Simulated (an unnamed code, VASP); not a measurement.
**Two plane-wave programs on AlNi**

```
Al Ni
1.0
     1.95808   -1.97272    0.00000
     1.95808    1.97272    0.00000
     0.00000    0.00000    3.09943
Al Ni
1 1
Direct
  0.00000 0.00000 0.00000
  0.50000 0.50000 0.50000
```

Change from the starting cell: strain +0.0100 x Voigt [1, 1, 0, 0, 0, 0], atoms carried along.

Alike in both runs: task single point; functional r2SCAN; k mesh 18 × 18 × 16; occupations gaussian, width 0.15 eV; no spin polarisation.

```csv
,VASP,unnamed code
version,VASP 6.6.1,unnamed code
potentials or method,"VASP PAW PBE potentials, release 64 (Al, Ni)","scalar-relativistic, plane waves, PAW"
plane-wave cutoff (eV),520,500
valence electrons in the cell,13,21
```

```csv
,VASP,unnamed code,unnamed code less VASP
gap on the k mesh at the Fermi level (eV),none,none,-
pressure (GPa),-3.0,-2.8,+0.23
"traceless stress, the component that is largest in VASP (GPa)",-4.17,-4.00,+0.167
```

VASP's potentials were made for PBE, not for r2SCAN. A gap of «none» marks a metal or a gap that the smearing closes. VASP's potentials hold 13 valence electrons a cell and the unnamed code's 21, so a difference there can come from the potentials and not from the codes.

Run times:

|  | VASP | unnamed code |
| --- | --- | --- |
| wall time | not given | 100 s |
| run on | 1 core | 1 thread |
| processor | Intel Xeon 8259CL | Intel Xeon at 2.5 GHz (Skylake/Cascade Lake) |
| launch command | `mpirun -np 1 vasp_std > vasp.out` | `dft run input.yaml --threads 1 --pin off --max-ram 2560MiB --backend cpu --events-out ev --progress --plain --runs-dir out` |

Each run was timed once on a host shared with other jobs, which can slow it. A run may also have computed things that aren't shown. The unnamed code was a development build.
